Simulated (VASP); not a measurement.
# SiS2 (CdI2 type) (P-3m1) in VASP: further runs, part 2 of 2

VASP 6.6.1. Earlier steps stand in the parts before.

## Step 3: Electric field gradients, PBE

File INCAR:

```
SYSTEM = SiS2
PREC = Accurate ; ENCUT = 520
EDIFF = 1E-8 ; ISMEAR = -1
SIGMA = 0.03 ; LREAL = .FALSE.
LASPH = .TRUE. ; NELM = 100
ALGO = Normal ; ISIF = 2
LWAVE = .FALSE. ; LCHARG = .FALSE.
GGA = PE ; LEFG = .TRUE.
NBANDS = 15
```

File KPOINTS:

```
regular mesh
0
G
  15 15 8
  0 0 0
```

File POSCAR:

```
SiS2
1.0
    3.3009958262      0.0000000000      0.0000000000
   -1.6504979131      2.8587462432      0.0000000000
    0.0000000000      0.0000000000      7.0122013097
Si S
1 2
Direct
    0.0000000000      0.0000000000      0.0000000000
    0.3333333333      0.6666666667      0.1887564540
    0.6666666667      0.3333333333      0.8112435460
```

Potentials or basis: VASP PAW PBE potentials, release 64 (Si, S).

On the command line:

```console
> cat potpaw_PBE.64/Si/POTCAR potpaw_PBE.64/S/POTCAR > POTCAR
> mpirun -np 1 vasp_std > vasp.out
```

OUTCAR:

```text
SYSTEM = SiS2
   PREC = Accurate
   ENCUT = 520
   EDIFF = 1E-8
   ISMEAR = -1
   LREAL = .FALSE.
   LASPH = .TRUE.
   NELM = 100
   ISIF = 2
   GGA = PE

 ion  position               nearest neighbor table
   1  0.000  0.000  0.000-   2 2.32   3 2.32   2 2.32   3 2.32   3 2.32   2 2.32
   2  0.333  0.667  0.189-   1 2.32   1 2.32   1 2.32
   3  0.667  0.333  0.811-   1 2.32   1 2.32   1 2.32

  LATTYP: Found a hexagonal cell.
 ALAT       =     3.3009958262
 C/A-ratio  =     2.1242684568

  Lattice vectors:

 A1 = (   3.3009958262,   0.0000000000,   0.0000000000)
 A2 = (  -1.6504979131,   2.8587462432,   0.0000000000)
 A3 = (   0.0000000000,   0.0000000000,   7.0122013097)

Analysis of symmetry for initial positions (statically):
=====================================================================
 Subroutine PRICEL returns:
 Original cell was already a primitive cell.

 Routine SETGRP: Setting up the symmetry group for a
 hexagonal supercell.

 Subroutine GETGRP returns: Found 12 space group operations
 (whereof 12 operations were pure point group operations)
 out of a pool of 24 trial point group operations.

The static configuration has the point symmetry D_3d.

Analysis of symmetry for dynamics (positions and initial velocities):
=====================================================================
 Subroutine PRICEL returns:
 Original cell was already a primitive cell.

 Routine SETGRP: Setting up the symmetry group for a
 hexagonal supercell.

 Subroutine GETGRP returns: Found 12 space group operations
 (whereof 12 operations were pure point group operations)
 out of a pool of 24 trial point group operations.

The dynamic configuration has the point symmetry D_3d.

 Subroutine INISYM returns: Found 12 space group operations
 (whereof 12 operations are pure point group operations),
 and found     1 'primitive' translations

----------------------------------------------------------------------------------------

                                     Primitive cell

  volume of cell :      66.1721

  direct lattice vectors                    reciprocal lattice vectors
     3.300995826  0.000000000  0.000000000     0.302938887  0.174901848  0.000000000
    -1.650497913  2.858746243  0.000000000     0.000000000  0.349803695  0.000000000
     0.000000000  0.000000000  7.012201310     0.000000000  0.000000000  0.142608570

  length of vectors
     3.300995826  3.300995826  7.012201310     0.349803695  0.349803695  0.142608570

  position of ions in fractional coordinates (direct lattice)
     0.000000000  0.000000000  0.000000000
     0.333333333  0.666666667  0.188756454
     0.666666667  0.333333333  0.811243546

  ion indices of the primitive-cell ions
   primitive index   ion index
                 1           1
                 2           2
                 3           3

----------------------------------------------------------------------------------------

[... 85 lines left out ...]
   EFERMI_NEDOS =   21; number of points for ismear=-14 and -15
   IALGO  =     38    algorithm
   IMIX   =      4    mixing-type and parameters
     AMIX     =   0.40;   BMIX     =  1.00
     AMIX_MAG =   1.60;   BMIX_MAG =  1.00
  volume/ion in A,a.u.               =      22.06       148.85
  Fermi-wavevector in a.u.,A,eV,Ry     =   1.019897  1.927327 14.152655  1.040191
  Thomas-Fermi vector in A             =   2.153437
   LORBIT       =      0    0 simple, 1 ext, 2 COOP (PROOUT), +10 PAW based schemes
   GGA     = PE    functional components
   LHFCALC =     F    Hartree Fock is set to
   AEXX    =    0.0000 exact exchange contribution
   IVDW    =     0    specifies the selected vdW correction
   LEPSILON=     F    determine dielectric tensor
   LRPA    =     F    only Hartree local field effects (RPA)
 non-spin polarized calculation
  energy-cutoff  :      520.00
  volume of cell :       66.17
 maximum number of plane-waves:      1806
 NGX is ok and might be reduce to    28
   NGX = 13   NGY = 13   NGZ = 27

 number of electron      15.9999999 magnetization

 Free energy of the ion-electron system (eV)
  ---------------------------------------------------
  ext. energy  EPLUGINS =         0.00000000
  ---------------------------------------------------
  free energy    TOTEN  =       -15.32743636 eV

  energy without entropy =      -15.32743636  energy(sigma->0) =      -15.32743636

 E-fermi :   3.7184     XC(G=0):  -8.5870

 val. band max:        3.0214530668   @ k =   0.1333  -0.0000   0.1250
 cond. band min:       4.4362279626   @ k =   0.0000   0.4667   0.1250
 fundamental gap:      1.4147748958
 Fermi energy:         3.7183782003

 k-point     1 :       0.0000    0.0000    0.0000
  band No.  band energies     occupation
      1     -12.1596      2.00000
      2      -9.5660      2.00000
      3      -2.5005      2.00000
      4       2.1742      2.00000
      5       2.5790      2.00000
      6       2.5790      2.00000
      7       2.6387      2.00000
      8       2.6387      2.00000
      9       6.7026      0.00000
     10       7.5685      0.00000
     11       8.2301      0.00000
     12       8.2301      0.00000
     13       9.2674      0.00000
     14      11.4502      0.00000
[... 401 lines left out ...]
      2      -8.6883      2.00000
      3      -4.8318      2.00000
      4      -2.2437      2.00000
      5      -1.4466      2.00000
      6      -0.2618      2.00000
      7       1.6770      2.00000
      8       2.1371      2.00000
      9       5.9466      0.00000
     10       9.1218      0.00000
     11      10.0225      0.00000
     12      10.0420      0.00000
     13      10.4947      0.00000
     14      13.0212      0.00000
     15      13.2148      0.00000

 [... further k-points ...]
[... 5 lines left out ...]
  --------------------------------------------------------------------------------------
  -------------------------------------------------------------------------------------
  Total       -0.0873501     -0.0873501     -0.0683246      0.0000000      0.0000000      0.0000000
  in kB       -2.1149452     -2.1149452     -1.6542942      0.0000000      0.0000000      0.0000000
  external PRESSURE =      -1.9613949 kB  Pullay stress =       0.0000000 kB

 VOLUME and BASIS-vectors are now :
 -----------------------------------------------------------------------------
  energy-cutoff  :      520.00
  volume of cell :       66.17
      direct lattice vectors                 reciprocal lattice vectors
     3.300995826  0.000000000  0.000000000     0.302938887  0.174901848  0.000000000
    -1.650497913  2.858746243  0.000000000     0.000000000  0.349803695  0.000000000
     0.000000000  0.000000000  7.012201310     0.000000000  0.000000000  0.142608570

 POSITION                                       TOTAL-FORCE (eV/Angst)
 -----------------------------------------------------------------------------------
      0.00000      0.00000      0.00000        -0.000000      0.000000      0.000000
     -0.00000      1.90583      1.32360        -0.000000     -0.000000     -0.019671
      1.65050      0.95292      5.68860         0.000000      0.000000      0.019671
 -----------------------------------------------------------------------------------
    total drift:                               -0.000000      0.000000     -0.000000

  FREE ENERGIE OF THE ION-ELECTRON SYSTEM (eV)
  ---------------------------------------------------
  free  energy   TOTEN  =       -15.3274363599 eV

  energy  without entropy=      -15.3274363599  energy(sigma->0) =      -15.32743636

 Electric field gradients (V/A^2)
---------------------------------------------------------------------
 ion       V_xx      V_yy      V_zz      V_xy      V_xz      V_yz
---------------------------------------------------------------------
   1       0.443     0.443    -0.886     0.000    -0.000     0.000
   2      30.506    30.506   -61.011    -0.000     0.000    -0.000
   3      30.506    30.506   -61.011    -0.000     0.000    -0.000
---------------------------------------------------------------------

 Electric field gradients after diagonalization (V/A^2)
 (convention: |V_zz| > |V_xx| > |V_yy|)
----------------------------------------------------------------------
 ion       V_xx      V_yy      V_zz     asymmetry (V_yy - V_xx)/ V_zz
----------------------------------------------------------------------
   1       0.443     0.443    -0.886       0.000
   2      30.506    30.505   -61.011       0.000
   3      30.506    30.505   -61.011       0.000
----------------------------------------------------------------------

           NMR quadrupolar parameters

 Cq : quadrupolar parameter    Cq=e*Q*V_zz/h
 eta: asymmetry parameters     (V_yy - V_xx)/ V_zz
 Q  : nuclear electric quadrupole moment in mb (millibarn)
----------------------------------------------------------------------
 ion       Cq(MHz)       eta       Q (mb)
----------------------------------------------------------------------
   1      -0.002       0.000       1.000
   2      -0.148       0.000       1.000
   3      -0.148       0.000       1.000
----------------------------------------------------------------------
```

OSZICAR:

```text
N       E                     dE             d eps       ncg     rms          rms(c)
DAV:   1     0.646129528400E+02    0.64613E+02   -0.64728E+03  5760   0.877E+02
DAV:   2    -0.108159396887E+02   -0.75429E+02   -0.68382E+02  8024   0.159E+02
DAV:   3    -0.155301855790E+02   -0.47142E+01   -0.46806E+01  7867   0.423E+01
DAV:   4    -0.156039907893E+02   -0.73805E-01   -0.73788E-01  7273   0.619E+00
DAV:   5    -0.156060722543E+02   -0.20815E-02   -0.20814E-02  8130   0.103E+00    0.115E+01
DAV:   6    -0.153650031568E+02    0.24107E+00   -0.29993E-01  6831   0.297E+00    0.694E+00
DAV:   7    -0.153313679401E+02    0.33635E-01   -0.24051E-01  7265   0.274E+00    0.132E+00
DAV:   8    -0.153273784682E+02    0.39895E-02   -0.24513E-02  7027   0.101E+00    0.498E-01
DAV:   9    -0.153274004388E+02   -0.21971E-04   -0.21817E-03  7454   0.300E-01    0.207E-01
DAV:  10    -0.153274067899E+02   -0.63510E-05   -0.23888E-04  7489   0.100E-01    0.104E-01
DAV:  11    -0.153274355637E+02   -0.28774E-04   -0.48732E-05  6327   0.538E-02    0.547E-02
DAV:  12    -0.153274354818E+02    0.81944E-07   -0.21652E-06  8161   0.991E-03    0.219E-02
DAV:  13    -0.153274362172E+02   -0.73544E-06   -0.12734E-06  6313   0.781E-03    0.628E-03
DAV:  14    -0.153274363396E+02   -0.12239E-06   -0.96722E-08  7741   0.231E-03    0.791E-04
DAV:  15    -0.153274363588E+02   -0.19177E-07   -0.11445E-08  5781   0.775E-04    0.122E-03
DAV:  16    -0.153274363599E+02   -0.11086E-08   -0.24522E-09  6142   0.412E-04
   1 F= -.15327436E+02 E0= -.15327436E+02  d E =-.472805E-11
```

Wall time 2 min (1 thread of AMD EPYC 9R45 (Zen 5), shared host); peak memory 0.27 GiB.

What came out:

| Property | Result |
| --- | --- |
| Free energy | -15.3274 eV |
| Pressure | -0.2 GPa |
| Largest force | 0.020 eV/Å |
| Band gap on the k mesh | 1.41 eV, indirect (least direct gap 2.00 eV) |

Forces in eV/Å, atoms in the order of the input:
```
Si   0.000  0.000  0.000
S    0.000  0.000 -0.020
S    0.000  0.000  0.020
```

Electric field gradients, principal values (V/Å²):
```tsv
atom	least	middle	greatest (by size)
1 Si	0.443	0.443	-0.886
2 S	30.505	30.506	-61.011
3 S	30.505	30.506	-61.011
```

Caveat: without QUAD_EFG the Cq values of the log hold for a quadrupole moment of 1 mb, not for the nuclei; this functional lacks dispersion, which binds the layers, so the pressure and a relaxed spacing across them are unreliable.

## Step 4: Electric field gradients, PBE

File INCAR:

```
SYSTEM = SiS2
PREC = Accurate
ENCUT = 520
EDIFF = 1E-8
ISMEAR = -1
SIGMA = 0.03
LREAL = .False.
LASPH = .True.
NELM = 100
ALGO = Normal
ISIF = 2
LWAVE = .False.
LCHARG = .False.
GGA = PE
LEFG = .True.
NBANDS = 15
```

File KPOINTS:

```
regular mesh
0
Gamma
  15 15 8
  0 0 0
```

POSCAR is that of step 3.

Potentials or basis: VASP PAW PBE potentials, release 64 (Si, S).

On the command line:

```console
> cat potpaw_PBE.64/Si/POTCAR potpaw_PBE.64/S/POTCAR > POTCAR
> mpirun -np 1 vasp_std > vasp.out
```

OUTCAR:

```text
SYSTEM = SiS2
   PREC = Accurate
   ENCUT = 520
   EDIFF = 1E-8
   ISMEAR = -1
   LREAL = .False.
   LASPH = .True.
   NELM = 100
   ISIF = 2
   GGA = PE

 ion  position               nearest neighbor table
   1  0.000  0.000  0.000-   2 2.32   3 2.32   2 2.32   3 2.32   3 2.32   2 2.32
   2  0.333  0.667  0.189-   1 2.32   1 2.32   1 2.32
   3  0.667  0.333  0.811-   1 2.32   1 2.32   1 2.32

  LATTYP: Found a hexagonal cell.
 ALAT       =     3.3009958262
 C/A-ratio  =     2.1242684568

  Lattice vectors:

 A1 = (   3.3009958262,   0.0000000000,   0.0000000000)
 A2 = (  -1.6504979131,   2.8587462432,   0.0000000000)
 A3 = (   0.0000000000,   0.0000000000,   7.0122013097)

Analysis of symmetry for initial positions (statically):
=====================================================================
 Subroutine PRICEL returns:
 Original cell was already a primitive cell.
[... 629 lines left out ...]
    -1.650497913  2.858746243  0.000000000     0.000000000  0.349803695  0.000000000
     0.000000000  0.000000000  7.012201310     0.000000000  0.000000000  0.142608570

 POSITION                                       TOTAL-FORCE (eV/Angst)
 -----------------------------------------------------------------------------------
      0.00000      0.00000      0.00000        -0.000000      0.000000      0.000000
     -0.00000      1.90583      1.32360        -0.000000     -0.000000     -0.019671
      1.65050      0.95292      5.68860         0.000000      0.000000      0.019671
 -----------------------------------------------------------------------------------
    total drift:                               -0.000000      0.000000     -0.000000

  FREE ENERGIE OF THE ION-ELECTRON SYSTEM (eV)
  ---------------------------------------------------
  free  energy   TOTEN  =       -15.3274363599 eV

  energy  without entropy=      -15.3274363599  energy(sigma->0) =      -15.32743636

 Electric field gradients (V/A^2)
---------------------------------------------------------------------
 ion       V_xx      V_yy      V_zz      V_xy      V_xz      V_yz
---------------------------------------------------------------------
   1       0.443     0.443    -0.886     0.000    -0.000     0.000
   2      30.506    30.506   -61.011    -0.000     0.000    -0.000
   3      30.506    30.506   -61.011    -0.000     0.000    -0.000
---------------------------------------------------------------------

 Electric field gradients after diagonalization (V/A^2)
 (convention: |V_zz| > |V_xx| > |V_yy|)
----------------------------------------------------------------------
 ion       V_xx      V_yy      V_zz     asymmetry (V_yy - V_xx)/ V_zz
----------------------------------------------------------------------
   1       0.443     0.443    -0.886       0.000
   2      30.506    30.505   -61.011       0.000
   3      30.506    30.505   -61.011       0.000
----------------------------------------------------------------------

           NMR quadrupolar parameters

 Cq : quadrupolar parameter    Cq=e*Q*V_zz/h
 eta: asymmetry parameters     (V_yy - V_xx)/ V_zz
 Q  : nuclear electric quadrupole moment in mb (millibarn)
----------------------------------------------------------------------
 ion       Cq(MHz)       eta       Q (mb)
----------------------------------------------------------------------
   1      -0.002       0.000       1.000
   2      -0.148       0.000       1.000
   3      -0.148       0.000       1.000
----------------------------------------------------------------------
```

stdout:

```text
POSCAR found type information on POSCAR SiS
 POSCAR found :  2 types and       3 ions
 scaLAPACK will be used
 LDA part: xc-table for (Slater+PW92), standard interpolation
 POSCAR, INCAR and KPOINTS ok, starting setup
 FFT: planning ... GRIDC
 FFT: planning ... GRID_SOFT
 FFT: planning ... GRID
 WAVECAR not read
 entering main loop
ion   1

ion   2

ion   3
```

Wall time 2.1 min (1 thread of AMD EPYC 9R45 (Zen 5), shared host); peak memory 0.27 GiB.

Results:

```
Free energy            : -15.3274 eV
Pressure               : -0.2 GPa
Largest force          : 0.020 eV/Å
Band gap on the k mesh : 1.41 eV, indirect (least direct gap 2.00 eV)
```

Forces on the atoms (eV/Å):
```
Si   0.000  0.000  0.000
S    0.000  0.000 -0.020
S    0.000  0.000  0.020
```

Electric field gradients, principal values (V/Å²):
```tsv
atom	least	middle	greatest (by size)
1 Si	0.443	0.443	-0.886
2 S	30.505	30.506	-61.011
3 S	30.505	30.506	-61.011
```

Caveat: without QUAD_EFG the Cq values of the log hold for a quadrupole moment of 1 mb, not for the nuclei; this functional lacks dispersion, which binds the layers, so the pressure and a relaxed spacing across them are unreliable.
